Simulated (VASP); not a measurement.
**FeGe: relaxation of shape and atoms at fixed volume with PBE**

The system is FeGe.

```xyz
6
Lattice="5.0596 0.0000 0.0000 -2.5298 4.3818 0.0000 0.0000 0.0000 3.9674" Properties=species:S:1:pos:R:3 pbc="T T T"
Fe    2.5298    0.0000    0.0000
Fe    1.2649    2.1909    0.0000
Fe   -1.2649    2.1909    0.0000
Ge    0.0000    0.0000    0.0000
Ge    0.0000    2.9212    1.9837
Ge    2.5298    1.4606    1.9837
```

```yaml
Program: VASP 6.6.1
Task: relaxation of shape and atoms at fixed volume
Functional: PBE
Potentials_or_basis: VASP PAW PBE potentials, release 64 (Fe, Ge_d)
Cutoff: 600 eV
k_mesh: 10 × 10 × 10
Occupations: gaussian, width 0.05 eV
Spin: no spin polarisation
Dipole_correction: no
Further_INCAR_settings: ALGO = Normal; EDIFF = 1e-06; IBRION = 2; EDIFFG = -0.01; NSW = 60; ISIF = 4
```

```
Energy gained by relaxing : 0.0 meV/atom
Ionic steps               : 2
Pressure after relaxing   : -5.7 GPa
Band gap on the k mesh    : zero (bands 33 and 34 overlap by 0.48 eV)
```

Final structure:
```cif
data_structure
_symmetry_space_group_name_H-M 'P 1'
_symmetry_Int_Tables_number 1
_cell_length_a 5.0584
_cell_length_b 5.0584
_cell_length_c 3.9694
_cell_angle_alpha 90.000
_cell_angle_beta 90.000
_cell_angle_gamma 120.000
_cell_volume 87.96
loop_
_atom_site_label
_atom_site_type_symbol
_atom_site_fract_x
_atom_site_fract_y
_atom_site_fract_z
_atom_site_occupancy
Fe1 Fe 0.50000 0.00000 0.00000 1
Fe2 Fe 0.50000 0.50000 0.00000 1
Fe3 Fe 0.00000 0.50000 0.00000 1
Ge1 Ge 0.00000 0.00000 0.00000 1
Ge2 Ge 0.33333 0.66667 0.50000 1
Ge3 Ge 0.66667 0.33333 0.50000 1
```

Levels at points of the mesh, in eV from the Fermi level:
| k point | band 31 | band 32 | band 33 | band 34 | band 35 | band 36 |
| --- | --- | --- | --- | --- | --- | --- |
| (0.00, 0.00, 0.00) | -0.19 | 0.01 | 0.02 | 0.02 | 0.75 | 1.12 |
| (0.50, 0.00, 0.00) | -0.60 | -0.14 | 0.02 | 1.37 | 1.51 | 1.56 |
| (0.00, 0.00, 0.50) | -0.57 | -0.33 | -0.14 | -0.14 | -0.10 | -0.10 |
| (0.50, 0.00, 0.50) | -0.57 | -0.53 | -0.12 | -0.11 | -0.07 | 0.06 |

Wall time 9.9 min on 1 thread of Intel(R) Xeon(R) Platinum 8375C CPU @ 2.90GHz (Ice Lake) (shared host), peak memory 0.43 GiB.

Caveat: the run has no spin polarisation. Spin polarisation is off, so any magnetic state and its effect on volume and gap are missing.
